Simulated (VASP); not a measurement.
# P (P4/mmm) in VASP: single point with PBEsol

Aim: the single point of P with PBEsol.

All numbers are computed with VASP 6.6.1; they aren't measurements. Logs are shortened: lines on timing, memory, paths and dates and some standing lists are left out, and cuts for length are marked.

## Step 1: The cell of the first run

The structure is tetragonal, space group P4/mmm (No. 123). The conventional cell has a = 4.401 Å, b = 4.401 Å, c = 4.444 Å, α = 90.00°, β = 90.00°, γ = 90.00°. P (site symmetry 4/mmm) has 6 P at 4.40 to 4.44 Å within 5.8 Å.

This isn't the form of P at room conditions, which is orthorhombic.

## Step 2: Single point, PBEsol (strain +0.030 along x and y, +0.015 along z)

File INCAR:

```
SYSTEM = P
  PREC = Accurate
  ENCUT = 500
  EDIFF = 1E-6
  ISMEAR = 0
  SIGMA = 0.15
  LREAL = .FALSE.
  LASPH = .TRUE.
  NELM = 120
  ALGO = Normal
  ISIF = 2
  LWAVE = .FALSE.
  LCHARG = .TRUE.
  GGA = PS
  LELF = .TRUE.
  LVHAR = .TRUE.
  NBANDS = 8
  GGA_COMPAT = .FALSE.
```

File KPOINTS:

```
Automatic mesh
0
G
  12 12 12
  0 0 0
```

File POSCAR:

```
P
1.0
    4.4010920031      0.0000000000      0.0000000000
    0.0000000000      4.4010920031      0.0000000000
    0.0000000000      0.0000000000      4.4436700000
P
1
Direct
    0.0000000000      0.0000000000      0.0000000000
```

Potentials or basis: VASP PAW PBE potentials, release 64 (P).

Command:

```sh
$ cat potpaw_PBE.64/P/POTCAR > POTCAR
$ mpirun -np 1 vasp_std > vasp.out
```

OUTCAR:

```text
SYSTEM = P
   PREC = Accurate
   ENCUT = 500
   EDIFF = 1E-6
   ISMEAR = 0
   LREAL = .FALSE.
   LASPH = .TRUE.
   NELM = 120
   ISIF = 2
   GGA = PS

 ion  position               nearest neighbor table
   1  0.000  0.000  0.000-

  LATTYP: Found a simple tetragonal cell.
 ALAT       =     4.4010920031
 C/A-ratio  =     1.0096744165

  Lattice vectors:

 A1 = (   4.4010920031,   0.0000000000,   0.0000000000)
 A2 = (   0.0000000000,   4.4010920031,   0.0000000000)
 A3 = (   0.0000000000,   0.0000000000,   4.4436700000)

Analysis of symmetry for initial positions (statically):
=====================================================================
 Subroutine PRICEL returns:
 Original cell was already a primitive cell.

 Routine SETGRP: Setting up the symmetry group for a
 simple tetragonal supercell.

 Subroutine GETGRP returns: Found 16 space group operations
 (whereof 16 operations were pure point group operations)
 out of a pool of 16 trial point group operations.

The static configuration has the point symmetry D_4h.

Analysis of symmetry for dynamics (positions and initial velocities):
=====================================================================
 Subroutine PRICEL returns:
 Original cell was already a primitive cell.

 Routine SETGRP: Setting up the symmetry group for a
 simple tetragonal supercell.

 Subroutine GETGRP returns: Found 16 space group operations
 (whereof 16 operations were pure point group operations)
 out of a pool of 16 trial point group operations.

The dynamic configuration has the point symmetry D_4h.

 Subroutine INISYM returns: Found 16 space group operations
 (whereof 16 operations are pure point group operations),
 and found     1 'primitive' translations

----------------------------------------------------------------------------------------

                                     Primitive cell

  volume of cell :      86.0722

  direct lattice vectors                    reciprocal lattice vectors
     4.401092003  0.000000000  0.000000000     0.227216336  0.000000000  0.000000000
     0.000000000  4.401092003  0.000000000     0.000000000  0.227216336  0.000000000
     0.000000000  0.000000000  4.443670000     0.000000000  0.000000000  0.225039213

  length of vectors
     4.401092003  4.401092003  4.443670000     0.227216336  0.227216336  0.225039213

  position of ions in fractional coordinates (direct lattice)
     0.000000000  0.000000000  0.000000000

  ion indices of the primitive-cell ions
   primitive index   ion index
                 1           1

----------------------------------------------------------------------------------------

 KPOINTS: Automatic mesh

Automatic generation of k-mesh.
 Grid dimensions read from file:
 generate k-points for:   12   12   12

 Generating k-lattice:

  Cartesian coordinates                     Fractional coordinates (reciprocal lattice)
     0.018934695  0.000000000  0.000000000     0.083333333  0.000000000  0.000000000
     0.000000000  0.018934695  0.000000000     0.000000000  0.083333333  0.000000000
     0.000000000  0.000000000  0.018753268     0.000000000  0.000000000  0.083333333

  Length of vectors
     0.018934695  0.018934695  0.018753268

  Shift w.r.t. Gamma in fractional coordinates (k-lattice)
     0.000000000  0.000000000  0.000000000

 Subroutine IBZKPT returns following result:
 ===========================================

 Found    196 irreducible k-points:

 Following reciprocal coordinates:
            Coordinates               Weight
  0.000000  0.000000  0.000000      1.000000
  0.083333  0.000000  0.000000      4.000000
  0.166667  0.000000  0.000000      4.000000
  0.250000  0.000000  0.000000      4.000000
  0.333333  0.000000  0.000000      4.000000
  0.416667  0.000000  0.000000      4.000000
[... 16 lines left out ...]
  0.333333  0.333333  0.000000      4.000000
  0.416667  0.333333  0.000000      8.000000
 [... further k-points ...]
   k-points           NKPTS =    196   k-points in BZ     NKDIM =    196   number of bands    NBANDS=      8
   number of dos      NEDOS =    301   number of ions     NIONS =      1
   total plane-waves  NPLWV =  32768
   dimension x,y,z NGX =    32 NGY =   32 NGZ =   32
   dimension x,y,z NGXF=    64 NGYF=   64 NGZF=   64
   ions per type =               1
   NGX,Y,Z   is equivalent  to a cutoff of  12.09, 12.09, 11.97 a.u.
   NGXF,Y,Z  is equivalent  to a cutoff of  24.18, 24.18, 23.94 a.u.
 SYSTEM =  P
   PREC   = accura    normal or accurate (medium, high low for compatibility)
   ISTART =      0    job   : 0-new  1-cont  2-samecut
   ICHARG =      2    charge: 1-file 2-atom 10-const
   ISPIN  =      1    spin polarized calculation?
   LNONCOLLINEAR =      F non collinear calculations
   LSORBIT =      F    spin-orbit coupling
   LASPH  =      T    aspherical Exc in radial PAW
   ENCUT  =  500.0 eV  36.75 Ry    6.06 a.u.   8.02  8.02  8.10*2*pi/ulx,y,z
   NELM   =    120;   NELMIN=  2; NELMDL= -5     # of ELM steps
   EDIFF  = 0.1E-05   stopping-criterion for ELM
   LREAL  =      F    real-space projection
[... 7 lines left out ...]
   TEBEG  =    0.0;   TEEND  =   0.0 temperature during run
   PSTRESS=    0.0 pullay stress
   NELECT =       5.0000    total number of electrons
   NUPDOWN=      -1.0000    fix difference up-down
   EMIN   =  10.00;   EMAX   =-10.00  energy-range for DOS
   EFERMI =   0.00;   METHOD = LEGACY
   ISMEAR =     0;   SIGMA  =   0.15  broadening in eV -4-tet -1-fermi 0-gaus
   EFERMI_NEDOS =   21; number of points for ismear=-14 and -15
   IALGO  =     38    algorithm
   IMIX   =      4    mixing-type and parameters
     AMIX     =   0.40;   BMIX     =  1.00
     AMIX_MAG =   1.60;   BMIX_MAG =  1.00
  volume/ion in A,a.u.               =      86.07       580.84
  Fermi-wavevector in a.u.,A,eV,Ry     =   0.634031  1.198145  5.469481  0.401996
  Thomas-Fermi vector in A             =   1.697889
   LORBIT       =      0    0 simple, 1 ext, 2 COOP (PROOUT), +10 PAW based schemes
   GGA     = PS    functional components
   LHFCALC =     F    Hartree Fock is set to
   AEXX    =    0.0000 exact exchange contribution
   IVDW    =     0    specifies the selected vdW correction
   LEPSILON=     F    determine dielectric tensor
   LRPA    =     F    only Hartree local field effects (RPA)
 non-spin polarized calculation
 Gauss-broadening in eV      SIGMA  =   0.15
  energy-cutoff  :      500.00
  volume of cell :       86.07
 maximum number of plane-waves:      2236
   NGX = 17   NGY = 17   NGZ = 17

 number of electron       5.0000002 magnetization

 Free energy of the ion-electron system (eV)
  ---------------------------------------------------
  ext. energy  EPLUGINS =         0.00000000
  ---------------------------------------------------
  free energy    TOTEN  =        -1.05195038 eV

  energy without entropy =       -1.00854008  energy(sigma->0) =       -1.03024523

 E-fermi :  -3.2579     XC(G=0):  -4.8236

 val. band max:       -3.2580443461   @ k =   0.4167   0.0833   0.2500
 cond. band min:      -3.2547375966   @ k =   0.5000   0.0000   0.2500
 fundamental gap:      0.0033067495
 Fermi energy:        -3.2578649148

 k-point     1 :       0.0000    0.0000    0.0000
  band No.  band energies     occupation
      1     -11.9424      2.00000
      2      -2.8314      0.00006
      3      -2.7928      0.00001
      4      -2.7928      0.00001
      5       1.3069      0.00000
      6       4.1745      0.00000
      7       4.2060      0.00000
      8       8.5413      0.00000

 k-point     2 :       0.0833    0.0000    0.0000
  band No.  band energies     occupation
      1     -11.9338      2.00000
      2      -2.8945      0.00061
      3      -2.8233      0.00004
      4      -2.7849      0.00001
      5       1.4151      0.00000
      6       4.2150      0.00000
      7       4.2960      0.00000
      8       8.1221      0.00000

 k-point     3 :       0.1667    0.0000    0.0000
  band No.  band energies     occupation
      1     -11.9100      2.00000
      2      -3.1488      0.30361
      3      -2.8013      0.00002
      4      -2.7632      0.00000
      5       1.6948      0.00000
      6       4.3164      0.00000
      7       4.5285      0.00000
      8       7.4901      0.00000

 k-point     4 :       0.2500    0.0000    0.0000
  band No.  band energies     occupation
      1     -11.8769      2.00000
      2      -3.4546      1.93634
      3      -2.7706      0.00000
      4      -2.7331      0.00000
      5       2.0674      0.00000
      6       4.4679      0.00000
      7       4.7131      0.00000
      8       6.9615      0.00000

 k-point     5 :       0.3333    0.0000    0.0000
  band No.  band energies     occupation
      1     -11.8431      2.00000
      2      -3.7268      1.99999
      3      -2.7392      0.00000
      4      -2.7023      0.00000
      5       2.4804      0.00000
      6       4.6190      0.00000
      7       4.6429      0.00000
      8       6.5583      0.00000
[... 177 lines left out ...]
 k-point    22 :       0.5000    0.2500    0.0000
  band No.  band energies     occupation
      1     -11.7477      2.00000
      2      -3.8554      2.00000
      3      -3.2498      0.93905
      4      -2.6529      0.00000
      5       3.3297      0.00000
      6       3.9061      0.00000
      7       5.6466      0.00000
      8       6.0141      0.00000

 k-point    23 :       0.3333    0.3333    0.0000
  band No.  band energies     occupation
      1     -11.7491      2.00000
      2      -3.5904      1.99828
      3      -3.5249      1.98819
      4      -2.6544      0.00000
      5       3.0683      0.00000
      6       4.1454      0.00000
      7       5.8126      0.00000
      8       6.1149      0.00000

 k-point    24 :       0.4167    0.3333    0.0000
  band No.  band energies     occupation
      1     -11.7252      2.00000
      2      -3.7323      1.99999
      3      -3.5119      1.98337
      4      -2.6330      0.00000
      5       3.0167      0.00000
      6       4.2173      0.00000
      7       5.9393      0.00000
      8       6.1341      0.00000

 [... further k-points ...]

------------------------ aborting loop because EDIFF is reached ----------------------------------------

  FORCE on cell =-STRESS in cart. coord.  units (eV):
  Direction    XX          YY          ZZ          XY          YZ          ZX
  --------------------------------------------------------------------------------------
  -------------------------------------------------------------------------------------
  Total       -1.7702542     -1.7702542     -1.6898043      0.0000000     -0.0000000      0.0000000
  in kB      -32.9521315    -32.9521315    -31.4546104      0.0000000     -0.0000000      0.0000000
  external PRESSURE =     -32.4529578 kB  Pullay stress =       0.0000000 kB

 VOLUME and BASIS-vectors are now :
 -----------------------------------------------------------------------------
  energy-cutoff  :      500.00
  volume of cell :       86.07
      direct lattice vectors                 reciprocal lattice vectors
     4.401092003  0.000000000  0.000000000     0.227216336  0.000000000  0.000000000
     0.000000000  4.401092003  0.000000000     0.000000000  0.227216336  0.000000000
     0.000000000  0.000000000  4.443670000     0.000000000  0.000000000  0.225039213

 POSITION                                       TOTAL-FORCE (eV/Angst)
 -----------------------------------------------------------------------------------
      0.00000      0.00000      0.00000         0.000000      0.000000      0.000000
 -----------------------------------------------------------------------------------
    total drift:                               -0.000000     -0.000000      0.000000

  FREE ENERGIE OF THE ION-ELECTRON SYSTEM (eV)
  ---------------------------------------------------
  free  energy   TOTEN  =        -1.0519503831 eV

  energy  without entropy=       -1.0085400783  energy(sigma->0) =       -1.03024523
```

Run time: 40 s. Hardware: 1 thread of Intel Xeon (Emerald Rapids), shared host; peak memory 0.24 GiB.

Results:

```
Free energy            : -1.0520 eV
Pressure               : -3.2 GPa
Band gap on the k mesh : zero (an odd number of electrons rules out a gap without spin polarisation)
```

Stress tensor (GPa, compression positive):
```
-3.30  0.00  0.00
 0.00 -3.30  0.00
 0.00  0.00 -3.15
```

Caveat: the cell differs from its parent crystal (strain +0.030 along x and y, +0.015 along z); the cell stands under tension; the nearest neighbours stand farther apart than a usual bond; the PAW data sets were made with another functional, which shifts forces and pressure a little; an odd number of electrons without spin polarisation forces a metal; a magnetic or distorted state may lie lower.
